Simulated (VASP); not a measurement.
# InGaAs2 (P-4m2) in VASP: notebook

The runs below take InGaAs2 through single point, with PBEsol.

Program: VASP 6.6.1. These are calculated values, not measurements. Logs are shortened: lines on timing, memory, paths and dates and some standing lists are left out, and cuts for length are marked.

### 1 The cell of the first run

The structure is tetragonal, space group P-4m2 (No. 115). The conventional cell has a = 4.175 Å, b = 4.175 Å, c = 5.727 Å, α = 90.00°, β = 90.00°, γ = 90.00°. Within 3.4 Å of In (site symmetry -4m2) lie 4 As at 2.60 Å. Ga (site symmetry -4m2) has 4 As at 2.47 Å within 3.3 Å. As (site symmetry 2mm) has 2 Ga at 2.47 Å and 2 In at 2.60 Å within 3.3 Å.

### 2 Single point, PBEsol (uniaxial strain along c: -3.0 %)

The input, INCAR:

```
PREC = Accurate
ENCUT = 520
EDIFF = 1E-6
ISMEAR = 0
SIGMA = 0.1
LREAL = F
LASPH = T
NELM = 80
ALGO = Normal
ISIF = 2
LWAVE = F
LCHARG = T
GGA = PS
LELF = T
LVHAR = T
NBANDS = 26
```

The input, KPOINTS:

```
Automatic mesh
0
Gamma
  12 12 10
```

The input, POSCAR:

```
InGaAs2
1.0
    4.1751971290      0.0000000000      0.0000000000
    0.0000000000      4.1751971290      0.0000000000
    0.0000000000      0.0000000000      5.7268779003
In Ga As
1 1 2
Direct
    0.0000000000      0.0000000000      0.5000000000
    0.5000000000      0.5000000000      0.0000000000
    0.5000000000      0.0000000000      0.7699348930
    0.0000000000      0.5000000000      0.2300651070
```

Potentials or basis: VASP PAW PBE potentials, release 64 (In_d, Ga_d, As).

Started as:

```sh
cat potpaw_PBE.64/In_d/POTCAR potpaw_PBE.64/Ga_d/POTCAR potpaw_PBE.64/As/POTCAR > POTCAR
mpirun -np 1 vasp_std > vasp.out
```

OUTCAR:

```text
PREC = Accurate
   ENCUT = 520
   EDIFF = 1E-6
   ISMEAR = 0
   LREAL = F
   LASPH = T
   NELM = 80
   ISIF = 2
   GGA = PS

 ion  position               nearest neighbor table
   1  0.000  0.000  0.500-   3 2.60   4 2.60   4 2.60   3 2.60
   2  0.500  0.500  0.000-   3 2.47   4 2.47   3 2.47   4 2.47
   3  0.500  0.000  0.770-   2 2.47   2 2.47   1 2.60   1 2.60
   4  0.000  0.500  0.230-   2 2.47   2 2.47   1 2.60   1 2.60

  LATTYP: Found a simple tetragonal cell.
 ALAT       =     4.1751971290
 C/A-ratio  =     1.3716425173

  Lattice vectors:

 A1 = (   4.1751971290,   0.0000000000,   0.0000000000)
 A2 = (   0.0000000000,   4.1751971290,   0.0000000000)
 A3 = (   0.0000000000,   0.0000000000,   5.7268779003)

Analysis of symmetry for initial positions (statically):
=====================================================================
 Subroutine PRICEL returns:
 Original cell was already a primitive cell.

 Routine SETGRP: Setting up the symmetry group for a
 simple tetragonal supercell.

 Subroutine GETGRP returns: Found  8 space group operations
 (whereof  8 operations were pure point group operations)
 out of a pool of 16 trial point group operations.

The static configuration has the point symmetry D_2d.

Analysis of symmetry for dynamics (positions and initial velocities):
=====================================================================
 Subroutine PRICEL returns:
 Original cell was already a primitive cell.

 Routine SETGRP: Setting up the symmetry group for a
 simple tetragonal supercell.

 Subroutine GETGRP returns: Found  8 space group operations
 (whereof  8 operations were pure point group operations)
 out of a pool of 16 trial point group operations.

The dynamic configuration has the point symmetry D_2d.

 Subroutine INISYM returns: Found  8 space group operations
 (whereof  8 operations are pure point group operations),
 and found     1 'primitive' translations

----------------------------------------------------------------------------------------

                                     Primitive cell

  volume of cell :      99.8325

  direct lattice vectors                    reciprocal lattice vectors
     4.175197129  0.000000000  0.000000000     0.239509649  0.000000000  0.000000000
     0.000000000  4.175197129  0.000000000     0.000000000  0.239509649  0.000000000
     0.000000000  0.000000000  5.726877900     0.000000000  0.000000000  0.174615212

  length of vectors
     4.175197129  4.175197129  5.726877900     0.239509649  0.239509649  0.174615212

  position of ions in fractional coordinates (direct lattice)
     0.000000000  0.000000000  0.500000000
     0.500000000  0.500000000  0.000000000
     0.500000000  0.000000000  0.769934893
     0.000000000  0.500000000  0.230065107

  ion indices of the primitive-cell ions
   primitive index   ion index
                 1           1
                 2           2
                 3           3
                 4           4

----------------------------------------------------------------------------------------

 KPOINTS: Automatic mesh

Automatic generation of k-mesh.
 Grid dimensions read from file:
 generate k-points for:   12   12   10

 Generating k-lattice:

  Cartesian coordinates                     Fractional coordinates (reciprocal lattice)
     0.019959137  0.000000000  0.000000000     0.083333333  0.000000000  0.000000000
     0.000000000  0.019959137  0.000000000     0.000000000  0.083333333  0.000000000
     0.000000000  0.000000000  0.017461521     0.000000000  0.000000000  0.100000000

  Length of vectors
     0.019959137  0.019959137  0.017461521

  Shift w.r.t. Gamma in fractional coordinates (k-lattice)
     0.000000000  0.000000000  0.000000000

 Subroutine IBZKPT returns following result:
 ===========================================

 Found    168 irreducible k-points:

 Following reciprocal coordinates:
            Coordinates               Weight
  0.000000  0.000000  0.000000      1.000000
  0.083333  0.000000  0.000000      4.000000
  0.166667  0.000000  0.000000      4.000000
  0.250000  0.000000  0.000000      4.000000
  0.333333  0.000000  0.000000      4.000000
  0.416667  0.000000  0.000000      4.000000
[... 16 lines left out ...]
  0.333333  0.333333  0.000000      4.000000
  0.416667  0.333333  0.000000      8.000000
 [... further k-points ...]
   k-points           NKPTS =    168   k-points in BZ     NKDIM =    168   number of bands    NBANDS=     26
   number of dos      NEDOS =    301   number of ions     NIONS =      4
   total plane-waves  NPLWV =  49152
   dimension x,y,z NGX =    32 NGY =   32 NGZ =   48
   dimension x,y,z NGXF=    64 NGYF=   64 NGZF=   96
   ions per type =               1   1   2
   NGX,Y,Z   is equivalent  to a cutoff of  12.74, 12.74, 13.93 a.u.
   NGXF,Y,Z  is equivalent  to a cutoff of  25.48, 25.48, 27.87 a.u.
 SYSTEM =  unknown system
   PREC   = accura    normal or accurate (medium, high low for compatibility)
[... 62 lines left out ...]
 Fermi energy:         4.2369124580

 k-point     1 :       0.0000    0.0000    0.0000
  band No.  band energies     occupation
      1     -10.6982      2.00000
      2     -10.6259      2.00000
      3     -10.6259      2.00000
      4     -10.5938      2.00000
      5     -10.5506      2.00000
      6     -10.2412      2.00000
[... 18 lines left out ...]
     25      11.4901      0.00000
     26      13.7044      0.00000

 k-point     2 :       0.0833    0.0000    0.0000
  band No.  band energies     occupation
      1     -10.6968      2.00000
      2     -10.6282      2.00000
      3     -10.6257      2.00000
      4     -10.5929      2.00000
      5     -10.5511      2.00000
      6     -10.2384      2.00000
[... 18 lines left out ...]
     25      11.8028      0.00000
     26      12.9965      0.00000

 k-point     3 :       0.1667    0.0000    0.0000
  band No.  band energies     occupation
      1     -10.6931      2.00000
      2     -10.6344      2.00000
      3     -10.6251      2.00000
      4     -10.5905      2.00000
      5     -10.5524      2.00000
      6     -10.2311      2.00000
[... 18 lines left out ...]
     25      12.2786      0.00000
     26      12.3405      0.00000

 k-point     4 :       0.2500    0.0000    0.0000
  band No.  band energies     occupation
      1     -10.6882      2.00000
      2     -10.6425      2.00000
      3     -10.6243      2.00000
      4     -10.5875      2.00000
      5     -10.5542      2.00000
      6     -10.2231      2.00000
[... 18 lines left out ...]
     25      11.6676      0.00000
     26      11.7865      0.00000

 k-point     5 :       0.3333    0.0000    0.0000
  band No.  band energies     occupation
      1     -10.6833      2.00000
      2     -10.6505      2.00000
      3     -10.6235      2.00000
      4     -10.5845      2.00000
      5     -10.5560      2.00000
      6     -10.2190      2.00000
[... 18 lines left out ...]
     25      11.0245      0.00000
     26      11.3511      0.00000

 k-point     6 :       0.4167    0.0000    0.0000
  band No.  band energies     occupation
      1     -10.6797      2.00000
      2     -10.6565      2.00000
      3     -10.6230      2.00000
      4     -10.5822      2.00000
      5     -10.5573      2.00000
      6     -10.2199      2.00000
[... 427 lines left out ...]
 k-point    21 :       0.4167    0.2500    0.0000
  band No.  band energies     occupation
      1     -10.6827      2.00000
      2     -10.6707      2.00000
      3     -10.6112      2.00000
      4     -10.5810      2.00000
      5     -10.5623      2.00000
      6     -10.2051      2.00000
[... 18 lines left out ...]
     25      11.8393      0.00000
     26      12.1767      0.00000

 k-point    22 :       0.5000    0.2500    0.0000
  band No.  band energies     occupation
      1     -10.6827      2.00000
      2     -10.6725      2.00000
      3     -10.6103      2.00000
      4     -10.5803      2.00000
      5     -10.5628      2.00000
      6     -10.2066      2.00000
[... 18 lines left out ...]
     25      12.4881      0.00000
     26      12.6266      0.00000

 k-point    23 :       0.3333    0.3333    0.0000
  band No.  band energies     occupation
      1     -10.6837      2.00000
      2     -10.6731      2.00000
      3     -10.6084      2.00000
      4     -10.5814      2.00000
      5     -10.5630      2.00000
      6     -10.1984      2.00000
[... 18 lines left out ...]
     25      11.7380      0.00000
     26      12.1628      0.00000

 k-point    24 :       0.4167    0.3333    0.0000
  band No.  band energies     occupation
      1     -10.6846      2.00000
      2     -10.6783      2.00000
      3     -10.6045      2.00000
      4     -10.5801      2.00000
      5     -10.5647      2.00000
      6     -10.1983      2.00000
[... 18 lines left out ...]
     25      12.1253      0.00000
     26      12.8257      0.00000

 [... further k-points ...]

------------------------ aborting loop because EDIFF is reached ----------------------------------------

  FORCE on cell =-STRESS in cart. coord.  units (eV):
  Direction    XX          YY          ZZ          XY          YZ          ZX
  --------------------------------------------------------------------------------------
  -------------------------------------------------------------------------------------
  Total        0.3510966      0.3510966      1.3454254      0.0000000      0.0000000     -0.0000000
  in kB        5.6346294      5.6346294     21.5922708      0.0000000      0.0000000     -0.0000000
  external PRESSURE =      10.9538432 kB  Pullay stress =       0.0000000 kB

 VOLUME and BASIS-vectors are now :
 -----------------------------------------------------------------------------
  energy-cutoff  :      520.00
  volume of cell :       99.83
      direct lattice vectors                 reciprocal lattice vectors
     4.175197129  0.000000000  0.000000000     0.239509649  0.000000000  0.000000000
     0.000000000  4.175197129  0.000000000     0.000000000  0.239509649  0.000000000
     0.000000000  0.000000000  5.726877900     0.000000000  0.000000000  0.174615212

 POSITION                                       TOTAL-FORCE (eV/Angst)
 -----------------------------------------------------------------------------------
      0.00000      0.00000      2.86344        -0.000000     -0.000000     -0.000000
      2.08760      2.08760      0.00000        -0.000000      0.000000     -0.000000
      2.08760      0.00000      4.40932         0.000000     -0.000000      0.020392
      0.00000      2.08760      1.31755        -0.000000     -0.000000     -0.020392
 -----------------------------------------------------------------------------------
    total drift:                                0.000000     -0.000000     -0.000000

  FREE ENERGIE OF THE ION-ELECTRON SYSTEM (eV)
  ---------------------------------------------------
  free  energy   TOTEN  =       -17.4848709169 eV

  energy  without entropy=      -17.4846787947  energy(sigma->0) =      -17.48477486
```

It took 2.3 min on 1 thread of Intel Xeon 6975P-C (Granite Rapids), shared host; peak memory 0.56 GiB.

Results:

```
Free energy            : -17.4849 eV
Pressure               : 1.1 GPa
Largest force          : 0.020 eV/Å
Band gap on the k mesh : zero (filled and empty bands touch)
```

Forces in eV/Å, atoms in the order of the input:
```
In   0.000  0.000  0.000
Ga   0.000  0.000  0.000
As   0.000  0.000  0.020
As   0.000  0.000 -0.020
```

Caveat: the cell differs from its parent crystal (uniaxial strain along c: -3.0 %); semilocal functionals underestimate gaps, and a narrow one can read as zero; the PAW data sets were made with another functional, which shifts forces and pressure a little; spin-orbit coupling is left out, which moves the levels of the heavy elements.

### 3 Single point, PBEsol (uniaxial strain along c: -2.0 %)

The input, INCAR:

```
  PREC = Accurate
  ENCUT = 520
  EDIFF = 1E-6
  ISMEAR = 0
  SIGMA = 0.1
  LREAL = F
  LASPH = T
  NELM = 80
  ALGO = Normal
  ISIF = 2
  LWAVE = F
  LCHARG = T
  GGA = PS
  LELF = T
  LVHAR = T
  NBANDS = 26
```

The input, KPOINTS:

```
regular mesh
0
Gamma
  12 12 10
```

The input, POSCAR:

```
InGaAs2
1.0
    4.1648368384      0.0000000000      0.0000000000
    0.0000000000      4.1648368384      0.0000000000
    0.0000000000      0.0000000000      5.7859178787
In Ga As
1 1 2
Direct
    0.0000000000      0.0000000000      0.5000000000
    0.5000000000      0.5000000000      0.0000000000
    0.5000000000      0.0000000000      0.7698409946
    0.0000000000      0.5000000000      0.2301590054
```

Potentials or basis: VASP PAW PBE potentials, release 64 (In_d, Ga_d, As).

Started as:

```sh
cat potpaw_PBE.64/In_d/POTCAR potpaw_PBE.64/Ga_d/POTCAR potpaw_PBE.64/As/POTCAR > POTCAR
mpirun -np 1 vasp_std > vasp.out
```

Run time: 2.3 min. Hardware: 1 thread of Intel Xeon 6975P-C (Granite Rapids), shared host; peak memory 0.56 GiB.

Results (log left out):

| Item | Value |
| --- | --- |
| Free energy | -17.4950 eV |
| Pressure | 0.8 GPa |
| Largest force | 0.014 eV/Å |
| Band gap on the k mesh | zero (filled and empty bands touch) |

Forces in eV/Å, atoms in the order of the input:
```
In   0.000  0.000  0.000
Ga   0.000  0.000  0.000
As   0.000  0.000  0.014
As   0.000  0.000 -0.014
```

Stress tensor (GPa, compression positive):
```
0.39 0.00 0.00
0.00 0.39 0.00
0.00 0.00 1.49
```

Levels at points of the mesh, in eV from the Fermi level:
```csv
k point,band 14,band 15,band 16,band 17,band 18,band 19,band 20,band 21,band 22,band 23
"(0.00, 0.00, 0.00)",-2.71,-2.71,-0.14,-0.14,-0.06,-0.06,1.37,1.62,3.72,3.76
"(0.50, 0.00, 0.00)",-5.08,-3.25,-2.98,-1.60,-0.99,1.90,2.99,4.80,4.99,5.25
"(0.50, 0.50, 0.00)",-5.99,-2.67,-2.53,-2.53,-2.34,1.37,1.37,1.61,1.96,9.20
"(0.00, 0.00, 0.50)",-3.92,-2.04,-2.04,-1.35,-1.35,1.68,1.80,2.77,3.29,6.10
"(0.50, 0.00, 0.50)",-6.12,-1.56,-1.07,-1.03,-0.88,0.52,1.07,4.31,4.48,4.51
"(0.50, 0.50, 0.50)",-5.71,-3.40,-3.26,-3.19,-3.19,4.39,4.46,4.46,4.47,5.19
```

Caveat: the cell differs from its parent crystal (uniaxial strain along c: -2.0 %); semilocal functionals underestimate gaps, and a narrow one can read as zero; the PAW data sets were made with another functional, which shifts forces and pressure a little; spin-orbit coupling is left out, which moves the levels of the heavy elements.

### 4 Single point, PBEsol (uniaxial strain along c: -3.0 %, then relaxed in part)

The input, INCAR:

```
SYSTEM = InGaAs2
ALGO = Normal
EDIFF = 1E-6
ENCUT = 520
GGA = PS
ISIF = 2
ISMEAR = 0
LASPH = .TRUE.
LCHARG = .FALSE.
LREAL = .FALSE.
LWAVE = .FALSE.
NBANDS = 26
NELM = 100
PREC = Accurate
SIGMA = 0.1
```

The input, KPOINTS:

```
k-points
0
G
  12 12 10
  0 0 0
```

The input, POSCAR:

```
InGaAs2
1.0
    4.1876035645      0.0000000000      0.0000000000
    0.0000000000      4.1876035645      0.0000000000
    0.0000000000      0.0000000000      5.7268779003
In Ga As
1 1 2
Direct
    0.0000000000      0.0000000000      0.5000000000
    0.5000000000      0.5000000000      0.0000000000
    0.5000000000      0.0000000000      0.7701847726
    0.0000000000      0.5000000000      0.2298152274
```

Started as:

```sh
cat potpaw_PBE.64/In_d/POTCAR potpaw_PBE.64/Ga_d/POTCAR potpaw_PBE.64/As/POTCAR > POTCAR
mpirun -np 1 vasp_std > vasp.out
```

It took 2.2 min on 1 thread of Intel Xeon 6975P-C (Granite Rapids), shared host; peak memory 0.55 GiB.

Results (log left out):

* Free energy: -17.4862 eV
* Pressure: 0.7 GPa
* Band gap on the k mesh: zero (filled and empty bands touch)

Stress tensor (GPa, compression positive):
```
0.13 0.00 0.00
0.00 0.13 0.00
0.00 0.00 1.83
```

Levels at points of the mesh, in eV from the Fermi level:
```
           k point  band 14  band 15  band 16  band 17  band 18  band 19  band 20  band 21  band 22  band 23
(0.00, 0.00, 0.00)    -2.76    -2.76    -0.14    -0.10    -0.07    -0.07     1.35     1.55     3.72     3.79
(0.50, 0.00, 0.00)    -5.05    -3.18    -2.91    -1.65    -1.04     1.85     2.94     4.81     5.04     5.26
(0.50, 0.50, 0.00)    -6.01    -2.62    -2.48    -2.48    -2.29     1.42     1.42     1.67     2.03     9.09
(0.00, 0.00, 0.50)    -3.87    -2.07    -2.07    -1.38    -1.38     1.61     1.76     2.81     3.32     6.10
(0.50, 0.00, 0.50)    -6.10    -1.60    -1.00    -0.96    -0.92     0.51     1.08     4.40     4.45     4.46
(0.50, 0.50, 0.50)    -5.71    -3.38    -3.23    -3.18    -3.18     4.50     4.57     4.57     4.57     5.33
```

Caveat: the cell differs from its parent crystal (uniaxial strain along c: -3.0 %, then relaxed in part); semilocal functionals underestimate gaps, and a narrow one can read as zero; the PAW data sets were made with another functional, which shifts forces and pressure a little; spin-orbit coupling is left out, which moves the levels of the heavy elements.

### 5 Overview

```csv
cell,gap on the mesh (eV),pressure (GPa),largest force (eV/Å)
"a = 4.175, b = 4.175, c = 5.727 Å, 4 atoms, atomic positions A",none,1.1,0.02
"a = 4.165, b = 4.165, c = 5.786 Å, 4 atoms, atomic positions A",none,0.8,0.01
"a = 4.188, b = 4.188, c = 5.727 Å, 4 atoms, atomic positions B",none,0.7,-
```

Alike in all rows: task single point; level PBEsol; potentials or basis VASP PAW PBE potentials, release 64 (In_d, Ga_d, As); no spin polarisation; k mesh 12 × 12 × 10; cutoff (eV) 520; smearing gaussian 0.1 eV.

Caveats: semilocal functionals underestimate gaps, and a narrow one can read as zero; the PAW data sets were made with another functional, which shifts forces and pressure a little; spin-orbit coupling is left out, which moves the levels of the heavy elements.

Total energies depend on the potentials used, so only differences within one code and one set of settings carry meaning.
